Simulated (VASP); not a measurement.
# Ni (P6_3/mmc) in VASP: notebook

Aim: see how the results for Ni move with the level of theory and the settings. Levels: PBEsol, PBEsol+D3(BJ). Tasks: single point.

All numbers are computed with VASP 6.6.1; they aren't measurements. Logs are shortened: lines on timing, memory, paths and dates and some standing lists are left out, and cuts for length are marked.

**1. The cell of the first run**

Symmetry: P6_3/mmc, No. 194, hexagonal system. The conventional cell has a = 2.448 Å, b = 2.448 Å, c = 4.073 Å, α = 90.00°, β = 90.00°, γ = 120.00°. Ni (site symmetry -6m2) has 12 Ni at 2.45 to 2.48 Å within 3.2 Å.

**2. Single point, PBEsol**

Input file INCAR:

```
SYSTEM = Ni
ALGO     = Fast           ! electronic algorithm
EDIFF    = 1E-6           ! SCF threshold, eV
ENCUT    = 520            ! plane-wave cutoff, eV
GGA      = PS             ! functional
ISIF     = 2              ! what is computed and relaxed
ISMEAR   = -1             ! smearing method
LASPH    = .TRUE.         ! aspherical terms in the spheres
LCHARG   = .TRUE.         ! write CHGCAR
LELF     = .TRUE.         ! ELF
LREAL    = .FALSE.        ! projectors in reciprocal space
LVHAR    = .TRUE.       
LWAVE    = .FALSE.        ! write WAVECAR
NBANDS   = 17             ! bands
NELM     = 100            ! most SCF steps
PREC     = Accurate       ! precision mode
SIGMA    = 0.05           ! smearing width, eV
```

Input file KPOINTS:

```
k-points
0
G
  12 12 7
  0 0 0
```

Input file POSCAR:

```
Ni
1.0
    2.4480228978      0.0000000000      0.0000000000
   -1.2240114489      2.1200500186      0.0000000000
    0.0000000000      0.0000000000      4.0728075700
Ni
2
Direct
    0.6666666667      0.3333333333      0.7500000000
    0.3333333333      0.6666666667      0.2500000000
```

Potentials or basis: VASP PAW PBE potentials, release 64 (Ni).

On the command line:

```
$ cat potpaw_PBE.64/Ni/POTCAR > POTCAR
$ mpirun -np 1 vasp_std > vasp.out
```

OUTCAR:

```text
SYSTEM = Ni
   EDIFF = 1E-6
   ENCUT = 520
   GGA = PS
   ISIF = 2
   ISMEAR = -1
   LASPH = .TRUE.
   LREAL = .FALSE.
   NELM = 100
   PREC = Accurate

 ion  position               nearest neighbor table
   1  0.667  0.333  0.750-   2 2.48   2 2.48   2 2.48   2 2.48   2 2.48   2 2.48
   2  0.333  0.667  0.250-   1 2.48   1 2.48   1 2.48   1 2.48   1 2.48   1 2.48

  LATTYP: Found a hexagonal cell.
 ALAT       =     2.4480228978
 C/A-ratio  =     1.6637130207

  Lattice vectors:

 A1 = (   2.4480228978,   0.0000000000,   0.0000000000)
 A2 = (  -1.2240114489,   2.1200500186,   0.0000000000)
 A3 = (   0.0000000000,   0.0000000000,   4.0728075700)

Analysis of symmetry for initial positions (statically):
=====================================================================
 Subroutine PRICEL returns:
 Original cell was already a primitive cell.

 Routine SETGRP: Setting up the symmetry group for a
 hexagonal supercell.

 Subroutine GETGRP returns: Found 24 space group operations
 (whereof 12 operations were pure point group operations)
 out of a pool of 24 trial point group operations.

The static configuration has the point symmetry D_3d.
 The point group associated with its full space group is D_6h.

Analysis of symmetry for dynamics (positions and initial velocities):
=====================================================================
 Subroutine PRICEL returns:
 Original cell was already a primitive cell.

 Routine SETGRP: Setting up the symmetry group for a
 hexagonal supercell.

 Subroutine GETGRP returns: Found 24 space group operations
 (whereof 12 operations were pure point group operations)
 out of a pool of 24 trial point group operations.

The dynamic configuration has the point symmetry D_3d.
 The point group associated with its full space group is D_6h.

 Subroutine INISYM returns: Found 24 space group operations
 (whereof 12 operations are pure point group operations),
 and found     1 'primitive' translations

----------------------------------------------------------------------------------------

                                     Primitive cell

  volume of cell :      21.1376

  direct lattice vectors                    reciprocal lattice vectors
     2.448022898  0.000000000  0.000000000     0.408492911  0.235843492  0.000000000
    -1.224011449  2.120050019  0.000000000     0.000000000  0.471686984  0.000000000
     0.000000000  0.000000000  4.072807570     0.000000000  0.000000000  0.245530873

  length of vectors
     2.448022898  2.448022898  4.072807570     0.471686984  0.471686984  0.245530873

  position of ions in fractional coordinates (direct lattice)
     0.666666667  0.333333333  0.750000000
     0.333333333  0.666666667  0.250000000

  ion indices of the primitive-cell ions
   primitive index   ion index
                 1           1
                 2           2

----------------------------------------------------------------------------------------

 KPOINTS: k-points

Automatic generation of k-mesh.
 Grid dimensions read from file:
 generate k-points for:   12   12    7

 Generating k-lattice:

  Cartesian coordinates                     Fractional coordinates (reciprocal lattice)
     0.034041076  0.019653624  0.000000000     0.083333333 -0.000000000  0.000000000
     0.000000000  0.039307249  0.000000000     0.000000000  0.083333333  0.000000000
     0.000000000  0.000000000  0.035075839     0.000000000  0.000000000  0.142857143

  Length of vectors
     0.039307249  0.039307249  0.035075839

  Shift w.r.t. Gamma in fractional coordinates (k-lattice)
     0.000000000  0.000000000  0.000000000

 Subroutine IBZKPT returns following result:
 ===========================================

 Found     76 irreducible k-points:

 Following reciprocal coordinates:
            Coordinates               Weight
  0.000000  0.000000  0.000000      1.000000
  0.083333  0.000000  0.000000      6.000000
  0.166667 -0.000000  0.000000      6.000000
  0.250000 -0.000000  0.000000      6.000000
  0.333333  0.000000  0.000000      6.000000
  0.416667 -0.000000  0.000000      6.000000
[... 16 lines left out ...]
  0.250000 -0.000000  0.142857     12.000000
  0.333333  0.000000  0.142857     12.000000
 [... further k-points ...]
   k-points           NKPTS =     76   k-points in BZ     NKDIM =     76   number of bands    NBANDS=     17
   number of dos      NEDOS =    301   number of ions     NIONS =      2
   total plane-waves  NPLWV =   9720
   dimension x,y,z NGX =    18 NGY =   18 NGZ =   30
   dimension x,y,z NGXF=    36 NGYF=   36 NGZF=   60
   ions per type =               2
   NGX,Y,Z   is equivalent  to a cutoff of  12.22, 12.22, 12.25 a.u.
   NGXF,Y,Z  is equivalent  to a cutoff of  24.45, 24.45, 24.49 a.u.
 SYSTEM =  Ni
   PREC   = accura    normal or accurate (medium, high low for compatibility)
   ISTART =      0    job   : 0-new  1-cont  2-samecut
   ICHARG =      2    charge: 1-file 2-atom 10-const
   ISPIN  =      1    spin polarized calculation?
   LNONCOLLINEAR =      F non collinear calculations
   LSORBIT =      F    spin-orbit coupling
   LASPH  =      T    aspherical Exc in radial PAW
   ENCUT  =  520.0 eV  38.22 Ry    6.18 a.u.   4.55  4.55  7.57*2*pi/ulx,y,z
   NELM   =    100;   NELMIN=  2; NELMDL= -5     # of ELM steps
   EDIFF  = 0.1E-05   stopping-criterion for ELM
   LREAL  =      F    real-space projection
   EDIFFG = 0.1E-04   stopping-criterion for IOM
   NSW    =      0    number of steps for IOM
   IBRION =     -1    ionic relax: 0-MD 1-quasi-New 2-CG
   NFREE  =      0    steps in history (QN), initial steepest desc. (CG)
   ISIF   =      2    stress and relaxation
   ISYM   =      2    0-nonsym 1-usesym 2-fastsym
   POTIM  = 0.5000    time-step for ionic-motion
   TEBEG  =    0.0;   TEEND  =   0.0 temperature during run
   PSTRESS=    0.0 pullay stress
   NELECT =      20.0000    total number of electrons
   NUPDOWN=      -1.0000    fix difference up-down
   EMIN   =  10.00;   EMAX   =-10.00  energy-range for DOS
   EFERMI =   0.00;   METHOD = LEGACY
   ISMEAR =    -1;   SIGMA  =   0.05  broadening in eV -4-tet -1-fermi 0-gaus
   EFERMI_NEDOS =   21; number of points for ismear=-14 and -15
   IALGO  =     68    algorithm
   IMIX   =      4    mixing-type and parameters
     AMIX     =   0.40;   BMIX     =  1.00
     AMIX_MAG =   1.60;   BMIX_MAG =  1.00
  volume/ion in A,a.u.               =      10.57        71.32
  Fermi-wavevector in a.u.,A,eV,Ry     =   1.607187  3.037143 35.144518  2.583049
  Thomas-Fermi vector in A             =   2.703255
   LORBIT       =      0    0 simple, 1 ext, 2 COOP (PROOUT), +10 PAW based schemes
   GGA     = PS    functional components
   LHFCALC =     F    Hartree Fock is set to
   AEXX    =    0.0000 exact exchange contribution
   IVDW    =     0    specifies the selected vdW correction
   LEPSILON=     F    determine dielectric tensor
   LRPA    =     F    only Hartree local field effects (RPA)
 non-spin polarized calculation
 RMM-DIIS sequential band-by-band and
  energy-cutoff  :      520.00
  volume of cell :       21.14
 maximum number of plane-waves:       586
   NGX =  9   NGY =  9   NGZ = 15

 number of electron      19.9999995 magnetization

 Free energy of the ion-electron system (eV)
  ---------------------------------------------------
  ext. energy  EPLUGINS =         0.00000000
  ---------------------------------------------------
  free energy    TOTEN  =       -12.13829820 eV

  energy without entropy =      -12.07408174  energy(sigma->0) =      -12.10618997

 E-fermi :   9.4290     XC(G=0): -13.6055

 val. band max:        9.4269884657   @ k =   0.3333   0.2500   0.4286
 cond. band min:       9.4360976287   @ k =   0.4167   0.0833   0.0000
 fundamental gap:      0.0091091630
 Fermi energy:         9.4289948544

 k-point     1 :       0.0000    0.0000    0.0000
  band No.  band energies     occupation
      1       0.3341      2.00000
      2       4.7874      2.00000
      3       7.4131      2.00000
      4       7.5503      2.00000
      5       7.5503      2.00000
      6       7.8245      2.00000
[... 9 lines left out ...]
     16      34.9224      0.00000
     17      35.4697      0.00000

 k-point     2 :       0.0833    0.0000    0.0000
  band No.  band energies     occupation
      1       0.5838      2.00000
      2       4.9494      2.00000
      3       7.2862      2.00000
      4       7.6423      2.00000
      5       7.6626      2.00000
      6       7.7686      2.00000
[... 9 lines left out ...]
     16      32.8790      0.00000
     17      35.0410      0.00000

 k-point     3 :       0.1667   -0.0000    0.0000
  band No.  band energies     occupation
      1       1.3111      2.00000
      2       5.3602      2.00000
      3       7.0373      2.00000
      4       7.1324      2.00000
      5       7.5632      2.00000
      6       7.9262      2.00000
[... 9 lines left out ...]
     16      31.8337      0.00000
     17      33.5011      0.00000

 k-point     4 :       0.2500   -0.0000    0.0000
  band No.  band energies     occupation
      1       2.4347      2.00000
      2       5.7279      2.00000
      3       6.4727      2.00000
      4       6.8567      2.00000
      5       7.4296      2.00000
      6       7.9023      2.00000
[... 9 lines left out ...]
     16      29.9144      0.00000
     17      30.3497      0.00000
[... 343 lines left out ...]
      1       1.4982      2.00000
      2       5.2789      2.00000
      3       6.9245      2.00000
      4       7.0646      2.00000
      5       7.5132      2.00000
      6       7.8068      2.00000
[... 9 lines left out ...]
     16      31.3576      0.00000
     17      33.0683      0.00000

 k-point    23 :       0.2500   -0.0000    0.1429
  band No.  band energies     occupation
      1       2.5992      2.00000
      2       5.6991      2.00000
      3       6.3662      2.00000
      4       6.8980      2.00000
      5       7.3492      2.00000
      6       7.8826      2.00000
[... 9 lines left out ...]
     16      28.3974      0.00000
     17      31.4116      0.00000

 k-point    24 :       0.3333    0.0000    0.1429
  band No.  band energies     occupation
      1       3.8520      2.00000
      2       5.6809      2.00000
      3       6.0303      2.00000
      4       6.8230      2.00000
      5       7.4997      2.00000
      6       7.7804      2.00000
[... 9 lines left out ...]
     16      26.7421      0.00000
     17      29.2244      0.00000

 [... further k-points ...]
[... 5 lines left out ...]
  --------------------------------------------------------------------------------------
  -------------------------------------------------------------------------------------
  Total       -0.4555010     -0.4555010     -0.6811558      0.0000000      0.0000000      0.0000000
  in kB      -34.5258531    -34.5258531    -51.6299339      0.0000000      0.0000000      0.0000000
  external PRESSURE =     -40.2272134 kB  Pullay stress =       0.0000000 kB

 VOLUME and BASIS-vectors are now :
 -----------------------------------------------------------------------------
  energy-cutoff  :      520.00
  volume of cell :       21.14
      direct lattice vectors                 reciprocal lattice vectors
     2.448022898  0.000000000  0.000000000     0.408492911  0.235843492  0.000000000
    -1.224011449  2.120050019  0.000000000     0.000000000  0.471686984  0.000000000
     0.000000000  0.000000000  4.072807570     0.000000000  0.000000000  0.245530873

 POSITION                                       TOTAL-FORCE (eV/Angst)
 -----------------------------------------------------------------------------------
      1.22401      0.70668      3.05461         0.000000     -0.000000      0.000000
     -0.00000      1.41337      1.01820        -0.000000      0.000000      0.000000
 -----------------------------------------------------------------------------------
    total drift:                               -0.000000      0.000000     -0.000000

  FREE ENERGIE OF THE ION-ELECTRON SYSTEM (eV)
  ---------------------------------------------------
  free  energy   TOTEN  =       -12.1382982032 eV

  energy  without entropy=      -12.0740817416  energy(sigma->0) =      -12.10618997
```

Wall time 12 s (1 thread of AMD EPYC 9R45 (Zen 5), shared host); peak memory 0.11 GiB.

Results:

```
Free energy            : -12.1383 eV
Pressure               : -4.0 GPa
Band gap on the k mesh : zero (band 10 reaches 9.56 eV, above the bottom of band 11 at 9.07 eV)
```

Stress tensor (GPa, compression positive):
```
-3.45  0.00  0.00
 0.00 -3.45  0.00
 0.00  0.00 -5.16
```

Caveat: the PAW data sets were made with another functional, which shifts forces and pressure a little; the run has no spin polarisation.

(Part 1 of 2 ends here.)
